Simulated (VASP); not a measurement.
Crystal: SnSe.

```
Sn Se
1.0
     0.00000    2.98489    2.98489
     2.98489    0.00000    2.98489
     2.98489    2.98489    0.00000
Sn Se
1 1
Direct
  0.00000 0.00000 0.00000
  0.50000 0.50000 0.50000
```

Base run:

```yaml
Program: VASP 6.6.1
Functional: PBE0
Potentials_or_basis: VASP PAW PBE potentials, release 64 (Sn_d, Se)
Cutoff: 520 eV
k_mesh: 6 × 6 × 6
Occupations: gaussian, width 0.01 eV
Spin: no spin polarisation
```

Its results: band gap on the k mesh 0.86 eV; pressure 0.8 GPa.

The run is repeated on the same cell with these changes: functional from PBE0 to HSE06; further incar settings from ALGO = Normal; EDIFF = 1e-06; NBANDS = 17 to ALGO = Normal; EDIFF = 1e-07; NBANDS = 17. What comes out?

Band gap on the k mesh 0.52 eV; pressure 0.7 GPa.

Caveats: the PAW data sets were made with another functional, which shifts forces and pressure a little; spin-orbit coupling is left out, which moves the levels of the heavy elements.

A k mesh can miss the band edges.

Wall-clock times with 2 atoms in the input: PBE0 single point, 24 min; HSE06 single point, 24 min. They ran on 2 MPI ranks of Intel Xeon Platinum 8375C (Ice Lake). Launch command: `mpirun -np 2 vasp_std > vasp.out`. This isn't a like-for-like benchmark. The hosts were shared, so the times are rough.
